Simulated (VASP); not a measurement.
Crystal: Zn2CdSeS2.

```
CELL_PARAMETERS angstrom
4.36452 0.00000 0.00000
0.00000 4.36452 0.00000
0.00000 0.00000 7.28429
ATOMIC_POSITIONS crystal
Zn 0.50000 0.00000 0.31821
Zn 0.00000 0.50000 0.68179
Cd 0.00000 0.00000 0.00000
Se 0.50000 0.50000 0.00000
S 0.50000 0.00000 0.82913
S 0.00000 0.50000 0.17087
```

The cell was generated, and may not be a known phase.

| Quantity | Value |
| --- | --- |
| Program | VASP 6.6.1 |
| Task | relaxation of cell and atoms |
| Functional | PBE |
| Potentials or basis | VASP PAW PBE potentials, release 64 (Zn, Cd, Se, S) |
| Cutoff | 500 eV |
| k mesh | 3 × 3 × 2 |
| Occupations | gaussian, width 0.15 eV |
| Spin | no spin polarisation |

At the start: pressure 9.9 GPa; volume 23.13 Å³/atom.

Problem. Where does the relaxation end?

Solution. Over 29 steps the energy falls by 347.9 meV/atom and the volume is 29.01 Å³/atom (+25.4 %); space group P-4m2 (No. 115, to 0.1 Å) before and after.

Step by step:
| step | energy change (eV) | largest force (eV/Å) | pressure (GPa) | volume (Å³) |
| --- | --- | --- | --- | --- |
| 1 | 0.0000 | 0.4181 | 9.91 | 138.76 |
| 2 | -0.9954 | 1.4242 | -1.56 | 169.12 |
| 3 | -1.0011 | 1.3659 | -0.95 | 166.40 |
| 4 | -1.2402 | 1.1914 | -0.96 | 166.04 |
| 5 | -1.4601 | 0.4320 | -0.95 | 164.48 |
| 6 | -1.4653 | 0.5655 | -0.98 | 164.76 |
| 7 | -1.5641 | 0.4430 | 1.10 | 159.12 |
| 8 | -1.5678 | 0.4687 | 1.66 | 157.83 |
| 9 | -1.6606 | 0.4265 | 1.55 | 161.03 |
| 10 | -1.8444 | 0.2984 | 1.58 | 170.59 |
| 11 | -1.7310 | 0.9352 | 2.68 | 189.59 |
| 12 | -1.8728 | 0.4456 | 1.97 | 177.41 |
| 13 | -1.9182 | 0.1365 | -1.10 | 195.59 |
| 14 | -1.9398 | 0.2001 | -0.11 | 188.65 |
| 15 | -1.9498 | 0.1486 | -0.11 | 188.81 |
| 16 | -1.9620 | 0.1173 | -0.07 | 189.22 |
| 17 | -1.9682 | 0.1190 | -0.11 | 188.49 |
| 18 | -1.9861 | 0.1239 | -0.20 | 186.28 |
| 19 | -2.0183 | 0.1218 | -0.37 | 181.83 |
| 20 | -2.0495 | 0.1041 | -0.56 | 172.77 |
| 21 | -2.0523 | 0.0981 | -0.47 | 172.11 |
| 22 | -2.0586 | 0.0888 | -0.20 | 170.14 |
| 23 | -2.0603 | 0.0687 | 0.42 | 166.24 |
| 24 | -2.0614 | 0.0774 | 0.18 | 167.69 |
| 25 | -2.0633 | 0.0770 | 0.20 | 167.91 |
| 26 | -2.0685 | 0.0757 | 0.23 | 168.56 |
| 27 | -2.0764 | 0.0737 | 0.31 | 169.85 |
| 28 | -2.0833 | 0.0684 | 0.48 | 172.38 |
| 29 | -2.0871 | 0.0717 | 0.22 | 174.05 |

Final structure:
```
Zn Cd Se S
1.0
     4.86388    0.00000    0.00000
     0.00000    4.86388    0.00000
     0.00000    0.00000    7.35731
Zn Cd Se S
2 1 1 2
Direct
  0.50000 0.00000 0.44463
  0.00000 0.50000 0.55536
  0.00000 0.00000 0.00000
  0.50000 0.50000 0.00000
  0.50000 0.00000 0.90132
  0.00000 0.50000 0.09868
```

Caveat: the k points lie up to 0.43 Å⁻¹ apart in the final cell; the volume moved by over 15 % at a fixed basis, so the end points are rough; the relaxation stopped at a loose force limit of 0.08 eV/Å, so its end isn't a converged minimum.

Time and hardware: the PBE cell relaxation behind this (6 atoms in its input) took 8.8 min of wall time on one MPI rank of Intel Xeon 8481C. Launch command: `mpirun -np 1 vasp_std > vasp.out`. The host was shared with other jobs, which can slow a run.
